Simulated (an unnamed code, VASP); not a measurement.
## One calculation of LaH, two programs

```
CELL_PARAMETERS angstrom
1.91620 1.10632 6.50235
-1.91620 1.10632 6.50235
0.00000 -2.21263 6.50235
ATOMIC_POSITIONS crystal
La 0.91358 0.91358 0.91358
La 0.08642 0.08642 0.08642
H 0.63029 0.63029 0.63029
H 0.36971 0.36971 0.36971
```

Change from the starting cell: species swapped into the TbBr type (R-3m, No. 166).

Alike in both runs: functional PBE; k mesh 7 × 7 × 7; occupations gaussian, width 0.2 eV; no spin polarisation.

The unnamed code relaxed the structure, and its values are those at the end. VASP's run is a single point on that final structure, the one shown.

|  | VASP | unnamed code |
| --- | --- | --- |
| version | VASP 6.6.1 | unnamed code |
| potentials or method | VASP PAW PBE potentials, release 64 (La, H) | scalar-relativistic, plane waves, PAW |
| plane-wave cutoff (eV) | 520 | 420 |
| valence electrons in the cell | 24 | 24 |

```csv
,VASP,unnamed code,unnamed code less VASP
gap on the k mesh at the Fermi level (eV),none,none,-
pressure (GPa),0.2,0.2,+0.04
rms of the force components (eV/Å),0.026,0.027,+0.0012
```

A gap of «none» marks a metal or a gap that the smearing closes. With one functional, cell and mesh, what is left measures potentials, basis and numerics.

Neither program's run includes spin-orbit coupling.

How long it took:

|  | unnamed code | VASP |
| --- | --- | --- |
| wall time | 94 s | not given |
| run on | 1 thread | 1 core |
| processor | Arm Neoverse V1 | Intel Xeon 6975P-C (Granite Rapids) |
| launch command | `dft run input.yaml --threads 1 --pin off --max-ram 2560MiB --backend cpu --events-out ev --progress --plain --runs-dir out` | `mpirun -np 1 vasp_std > vasp.out` |

Each run was timed once on a shared host, so it is rough. The unnamed code's time covers its whole relaxation, of 15 steps. The unnamed code was a development build. These times show the scale of the cost.
